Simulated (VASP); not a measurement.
# NiO (rocksalt type) (Fm-3m) in VASP: a series of runs

Aim: see how the results for NiO (rocksalt type) move with the level of theory and the settings. Levels: LDA, r2SCAN. Tasks: electric field gradients.

Everything below comes from runs of VASP 6.6.1. Logs are shortened: lines on timing, memory, paths and dates and some standing lists are left out, and cuts for length are marked.

### 1 The cell of the first run

It takes space group Fm-3m (No. 225, cubic). Conventional cell: a = 4.217 Å, b = 4.217 Å, c = 4.217 Å, α = 90.00°, β = 90.00°, γ = 90.00°. Ni (site symmetry m-3m) has 6 O at 2.11 Å within 2.8 Å. O (site symmetry m-3m) has 6 Ni at 2.11 Å within 2.8 Å.

### 2 Electric field gradients, LDA, collinear spin, ferromagnetic start

Input file INCAR:

```
SYSTEM = NiO
  PREC = Accurate
  ENCUT = 520
  EDIFF = 1E-8
  ISMEAR = -1
  SIGMA = 0.03
  LREAL = .False.
  LASPH = .True.
  NELM = 150
  ALGO = Normal
  ISIF = 2
  LWAVE = .False.
  LCHARG = .False.
  ISPIN = 2
  MAGMOM = 1.5 0
  LORBIT = 11
  LMAXMIX = 4
  GGA = CA
  LEFG = .True.
  NBANDS = 19
```

Input file KPOINTS:

```
regular mesh
0
Gamma
  16 16 16
  0 0 0
```

Input file POSCAR:

```
NiO
1.0
    0.0000000000      2.1084809203      2.1084809203
    2.1084809203      0.0000000000      2.1084809203
    2.1084809203      2.1084809203      0.0000000000
Ni O
1 1
Direct
    0.0000000000      0.0000000000      0.0000000000
    0.5000000000      0.5000000000      0.5000000000
```

Potentials or basis: VASP PAW LDA potentials, release 64 (Ni, O).

On the command line:

```sh
> cat potpaw_LDA.64/Ni/POTCAR potpaw_LDA.64/O/POTCAR > POTCAR
> mpirun -np 1 vasp_std > vasp.out
```

OUTCAR:

```text
SYSTEM = NiO
   PREC = Accurate
   ENCUT = 520
   EDIFF = 1E-8
   ISMEAR = -1
   LREAL = .False.
   LASPH = .True.
   NELM = 150
   ISIF = 2
   ISPIN = 2
   LORBIT = 11
   GGA = CA

 ion  position               nearest neighbor table
   1  0.000  0.000  0.000-   2 2.11   2 2.11   2 2.11   2 2.11   2 2.11   2 2.11
   2  0.500  0.500  0.500-   1 2.11   1 2.11   1 2.11   1 2.11   1 2.11   1 2.11

  LATTYP: Found a face centered cubic cell.
 ALAT       =     4.2169618406

  Lattice vectors:

 A1 = (   0.0000000000,   2.1084809203,   2.1084809203)
 A2 = (   2.1084809203,   0.0000000000,   2.1084809203)
 A3 = (   2.1084809203,   2.1084809203,   0.0000000000)

Analysis of symmetry for initial positions (statically):
=====================================================================
 Subroutine PRICEL returns:
 Original cell was already a primitive cell.

 Routine SETGRP: Setting up the symmetry group for a
 face centered cubic supercell.

 Subroutine GETGRP returns: Found 48 space group operations
 (whereof 48 operations were pure point group operations)
 out of a pool of 48 trial point group operations.

The static configuration has the point symmetry O_h .

Analysis of symmetry for dynamics (positions and initial velocities):
=====================================================================
 Subroutine PRICEL returns:
 Original cell was already a primitive cell.

 Routine SETGRP: Setting up the symmetry group for a
 face centered cubic supercell.

 Subroutine GETGRP returns: Found 48 space group operations
 (whereof 48 operations were pure point group operations)
 out of a pool of 48 trial point group operations.

The dynamic configuration has the point symmetry O_h .

Analysis of structural, dynamic, and magnetic symmetry:
=====================================================================
 Subroutine PRICEL returns:
 Original cell was already a primitive cell.

 Routine SETGRP: Setting up the symmetry group for a
 face centered cubic supercell.

 Subroutine GETGRP returns: Found 48 space group operations
 (whereof 48 operations were pure point group operations)
 out of a pool of 48 trial point group operations.

The overall configuration has the point symmetry O_h .

 Subroutine INISYM returns: Found 48 space group operations
 (whereof 48 operations are pure point group operations),
 and found     1 'primitive' translations

----------------------------------------------------------------------------------------

                                     Primitive cell

  volume of cell :      18.7473

  direct lattice vectors                    reciprocal lattice vectors
     0.000000000  2.108480920  2.108480920    -0.237137550  0.237137550  0.237137550
     2.108480920  0.000000000  2.108480920     0.237137550 -0.237137550  0.237137550
     2.108480920  2.108480920  0.000000000     0.237137550  0.237137550 -0.237137550

  length of vectors
     2.981842313  2.981842313  2.981842313     0.410734285  0.410734285  0.410734285

  position of ions in fractional coordinates (direct lattice)
     0.000000000  0.000000000  0.000000000
     0.500000000  0.500000000  0.500000000

  ion indices of the primitive-cell ions
   primitive index   ion index
                 1           1
                 2           2

----------------------------------------------------------------------------------------

 KPOINTS: regular mesh

Automatic generation of k-mesh.
 Grid dimensions read from file:
 generate k-points for:   16   16   16

 Generating k-lattice:

  Cartesian coordinates                     Fractional coordinates (reciprocal lattice)
    -0.014821097  0.014821097  0.014821097     0.062500000  0.000000000  0.000000000
     0.014821097 -0.014821097  0.014821097     0.000000000  0.062500000  0.000000000
     0.014821097  0.014821097 -0.014821097     0.000000000  0.000000000  0.062500000

  Length of vectors
     0.025670893  0.025670893  0.025670893

  Shift w.r.t. Gamma in fractional coordinates (k-lattice)
     0.000000000  0.000000000  0.000000000

 Subroutine IBZKPT returns following result:
 ===========================================

 Found    145 irreducible k-points:

 Following reciprocal coordinates:
            Coordinates               Weight
  0.000000  0.000000  0.000000      1.000000
  0.062500  0.000000  0.000000      8.000000
  0.125000  0.000000  0.000000      8.000000
  0.187500  0.000000  0.000000      8.000000
  0.250000  0.000000  0.000000      8.000000
  0.312500  0.000000  0.000000      8.000000
[... 16 lines left out ...]
 -0.125000  0.062500  0.000000     24.000000
 -0.062500  0.062500  0.000000     12.000000
 [... further k-points ...]
   k-points           NKPTS =    145   k-points in BZ     NKDIM =    145   number of bands    NBANDS=     19
   number of dos      NEDOS =    301   number of ions     NIONS =      2
   total plane-waves  NPLWV =  13824
   dimension x,y,z NGX =    24 NGY =   24 NGZ =   24
   dimension x,y,z NGXF=    48 NGYF=   48 NGZF=   48
   ions per type =               1   1
   NGX,Y,Z   is equivalent  to a cutoff of  13.38, 13.38, 13.38 a.u.
   NGXF,Y,Z  is equivalent  to a cutoff of  26.76, 26.76, 26.76 a.u.
 SYSTEM =  NiO
   PREC   = accura    normal or accurate (medium, high low for compatibility)
   ISTART =      0    job   : 0-new  1-cont  2-samecut
   ICHARG =      2    charge: 1-file 2-atom 10-const
   ISPIN  =      2    spin polarized calculation?
   LNONCOLLINEAR =      F non collinear calculations
   LSORBIT =      F    spin-orbit coupling
   LASPH  =      T    aspherical Exc in radial PAW
   ENCUT  =  520.0 eV  38.22 Ry    6.18 a.u.   5.54  5.54  5.54*2*pi/ulx,y,z
   NELM   =    150;   NELMIN=  2; NELMDL= -5     # of ELM steps
   EDIFF  = 0.1E-07   stopping-criterion for ELM
   LREAL  =      F    real-space projection
   EDIFFG = 0.1E-06   stopping-criterion for IOM
   NSW    =      0    number of steps for IOM
   IBRION =     -1    ionic relax: 0-MD 1-quasi-New 2-CG
   NFREE  =      0    steps in history (QN), initial steepest desc. (CG)
   ISIF   =      2    stress and relaxation
   ISYM   =      2    0-nonsym 1-usesym 2-fastsym
   POTIM  = 0.5000    time-step for ionic-motion
   TEBEG  =    0.0;   TEEND  =   0.0 temperature during run
   PSTRESS=    0.0 pullay stress
   NELECT =      16.0000    total number of electrons
   NUPDOWN=      -1.0000    fix difference up-down
   EMIN   =  10.00;   EMAX   =-10.00  energy-range for DOS
   EFERMI =   0.00;   METHOD = LEGACY
   ISMEAR =    -1;   SIGMA  =   0.03  broadening in eV -4-tet -1-fermi 0-gaus
   EFERMI_NEDOS =   21; number of points for ismear=-14 and -15
   IALGO  =     38    algorithm
   IMIX   =      4    mixing-type and parameters
     AMIX     =   0.40;   BMIX     =  1.00
     AMIX_MAG =   1.60;   BMIX_MAG =  1.00
  volume/ion in A,a.u.               =       9.37        63.26
  Fermi-wavevector in a.u.,A,eV,Ry     =   1.552870  2.934499 32.809168  2.411406
  Thomas-Fermi vector in A             =   2.657183
   LORBIT       =     11    0 simple, 1 ext, 2 COOP (PROOUT), +10 PAW based schemes
   GGA     = CA    functional components
   LHFCALC =     F    Hartree Fock is set to
   AEXX    =    0.0000 exact exchange contribution
   IVDW    =     0    specifies the selected vdW correction
   LEPSILON=     F    determine dielectric tensor
   LRPA    =     F    only Hartree local field effects (RPA)
 spin polarized calculation
  energy-cutoff  :      520.00
  volume of cell :       18.75
 maximum number of plane-waves:       531
 NGX is ok and might be reduce to    24
   NGX = 11   NGY = 11   NGZ = 11

 number of electron      16.0000014 magnetization       0.1400389

 Free energy of the ion-electron system (eV)
  ---------------------------------------------------
  ext. energy  EPLUGINS =         0.00000000
  ---------------------------------------------------
  free energy    TOTEN  =       -13.20722024 eV

  energy without entropy =      -13.20117961  energy(sigma->0) =      -13.20419993

 E-fermi :   7.0458     XC(G=0): -13.0066

 val. band max:        7.0410788830   @ k =   0.5000   0.3125   0.0625
 cond. band min:       7.0491922308   @ k =  -0.3125   0.5000   0.1875
 fundamental gap:      0.0081133478
 Fermi energy:         7.0458065374

 spin component 1

 k-point     1 :       0.0000    0.0000    0.0000
  band No.  band energies     occupation
      1     -12.8133      1.00000
      2       4.0911      1.00000
      3       4.0911      1.00000
      4       4.0911      1.00000
      5       5.3179      1.00000
      6       5.3179      1.00000
[... 11 lines left out ...]
     18      32.8231      0.00000
     19      32.8232      0.00000

 k-point     2 :       0.0625    0.0000    0.0000
  band No.  band energies     occupation
      1     -12.7700      1.00000
      2       3.7311      1.00000
      3       3.8703      1.00000
      4       3.8703      1.00000
      5       5.3549      1.00000
      6       5.3549      1.00000
[... 476 lines left out ...]
 k-point    24 :      -0.0625    0.0625    0.0000
  band No.  band energies     occupation
      1     -12.6995      1.00000
      2       3.2069      1.00000
      3       3.5254      1.00000
      4       3.7948      1.00000
      5       5.3646      1.00000
      6       5.4602      1.00000
[... 11 lines left out ...]
     18      33.6781      0.00000
     19      34.7765      0.00000

 [... further k-points ...]

 spin component 2

 k-point     1 :       0.0000    0.0000    0.0000
  band No.  band energies     occupation
      1     -12.7821      1.00000
      2       4.1272      1.00000
      3       4.1272      1.00000
      4       4.1272      1.00000
      5       5.3949      1.00000
      6       5.3949      1.00000
[... 11 lines left out ...]
     18      32.8657      0.00000
     19      32.8657      0.00000

 k-point     2 :       0.0625    0.0000    0.0000
  band No.  band energies     occupation
      1     -12.7388      1.00000
      2       3.7682      1.00000
      3       3.9174      1.00000
      4       3.9174      1.00000
      5       5.4353      1.00000
      6       5.4353      1.00000
[... 476 lines left out ...]
 k-point    24 :      -0.0625    0.0625    0.0000
  band No.  band energies     occupation
      1     -12.6681      1.00000
      2       3.2490      1.00000
      3       3.5847      1.00000
      4       3.8343      1.00000
      5       5.4420      1.00000
      6       5.5595      1.00000
[... 11 lines left out ...]
     18      33.7197      0.00000
     19      34.8188      0.00000

 [... further k-points ...]

------------------------ aborting loop because EDIFF is reached ----------------------------------------

  FORCE on cell =-STRESS in cart. coord.  units (eV):
  Direction    XX          YY          ZZ          XY          YZ          ZX
  --------------------------------------------------------------------------------------
  -------------------------------------------------------------------------------------
  Total       -2.8851119     -2.8851119     -2.8851119      0.0000000     -0.0000000      0.0000000
  in kB     -246.5665851   -246.5665851   -246.5665851      0.0000000     -0.0000000      0.0000000
  external PRESSURE =    -246.5665851 kB  Pullay stress =       0.0000000 kB

 VOLUME and BASIS-vectors are now :
 -----------------------------------------------------------------------------
  energy-cutoff  :      520.00
  volume of cell :       18.75
      direct lattice vectors                 reciprocal lattice vectors
     0.000000000  2.108480920  2.108480920    -0.237137550  0.237137550  0.237137550
     2.108480920  0.000000000  2.108480920     0.237137550 -0.237137550  0.237137550
     2.108480920  2.108480920  0.000000000     0.237137550  0.237137550 -0.237137550

 POSITION                                       TOTAL-FORCE (eV/Angst)
 -----------------------------------------------------------------------------------
      0.00000      0.00000      0.00000         0.000000      0.000000     -0.000000
      2.10848      2.10848      2.10848        -0.000000      0.000000      0.000000
 -----------------------------------------------------------------------------------
    total drift:                                0.000000     -0.000000     -0.000000

  FREE ENERGIE OF THE ION-ELECTRON SYSTEM (eV)
  ---------------------------------------------------
  free  energy   TOTEN  =       -13.2072202445 eV

  energy  without entropy=      -13.2011796067  energy(sigma->0) =      -13.20419993

 Electric field gradients (V/A^2)
---------------------------------------------------------------------
 ion       V_xx      V_yy      V_zz      V_xy      V_xz      V_yz
---------------------------------------------------------------------
   1       0.000    -0.000     0.000    -0.003    -0.003    -0.003
   2      -0.000    -0.000    -0.000    -0.002    -0.002    -0.002
---------------------------------------------------------------------

 Electric field gradients after diagonalization (V/A^2)
 (convention: |V_zz| > |V_xx| > |V_yy|)
----------------------------------------------------------------------
 ion       V_xx      V_yy      V_zz     asymmetry (V_yy - V_xx)/ V_zz
----------------------------------------------------------------------
   1       0.003     0.003    -0.005       0.000
   2       0.002     0.002    -0.004       0.000
----------------------------------------------------------------------

           NMR quadrupolar parameters

 Cq : quadrupolar parameter    Cq=e*Q*V_zz/h
 eta: asymmetry parameters     (V_yy - V_xx)/ V_zz
 Q  : nuclear electric quadrupole moment in mb (millibarn)
----------------------------------------------------------------------
 ion       Cq(MHz)       eta       Q (mb)
----------------------------------------------------------------------
   1      -0.000       0.000       1.000
   2      -0.000       0.000       1.000
----------------------------------------------------------------------

 total charge

# of ion       s       p       d       tot
------------------------------------------
    1        0.321   0.372   8.340   9.033
    2        1.563   3.316   0.000   4.879
--------------------------------------------------
tot          1.883   3.688   8.340  13.911

 magnetization (x)

# of ion       s       p       d       tot
------------------------------------------
    1        0.001   0.002   0.114   0.117
    2        0.002   0.017   0.000   0.019
--------------------------------------------------
tot          0.004   0.019   0.114   0.136
```

Run time: 53 s. Hardware: 1 thread of Intel Xeon 6975P-C (Granite Rapids), shared host; peak memory 0.19 GiB.

What came out:

* Free energy: -13.2072 eV
* Pressure: -24.7 GPa
* Net moment: 0.14 μB per cell
* Site moments: Ni +0.12; O +0.02 μB
* Largest electric field gradient by atom: zero within the noise of the run
* Valence electrons inside the program's atomic spheres: Ni 9.03; O 4.88

Levels at points of the mesh, in eV from the Fermi level:
Spin up:
```tsv
k point	band 4	band 5	band 6	band 7	band 8	band 9	band 10	band 11	band 12	band 13
(0.00, 0.00, 0.00)	-2.95	-1.73	-1.73	-1.73	-1.60	-1.60	1.56	17.70	18.83	18.83
(0.50, 0.00, 0.00)	-5.24	-0.94	-0.94	-0.58	1.18	1.18	5.59	9.71	13.88	13.88
(0.50, 0.50, 0.00)	-4.20	-2.66	-1.23	-0.73	-0.68	-0.68	6.15	10.29	12.35	16.24
```
Spin down:
```
           k point  band 5  band 6  band 7  band 8  band 9  band 10  band 11  band 12
(0.00, 0.00, 0.00)   -1.65   -1.65   -1.65   -1.45   -1.45     1.59    17.71    18.86
(0.50, 0.00, 0.00)   -0.86   -0.86   -0.50    1.30    1.30     5.61     9.75    13.91
(0.50, 0.50, 0.00)   -2.60   -1.07   -0.59   -0.59   -0.57     6.18    10.31    12.38
```

Caveat: the cell stands under tension; semilocal functionals often make such compounds metallic where correlation or magnetic order opens a gap, which also shifts bond lengths.

[end of part 1 of 2]
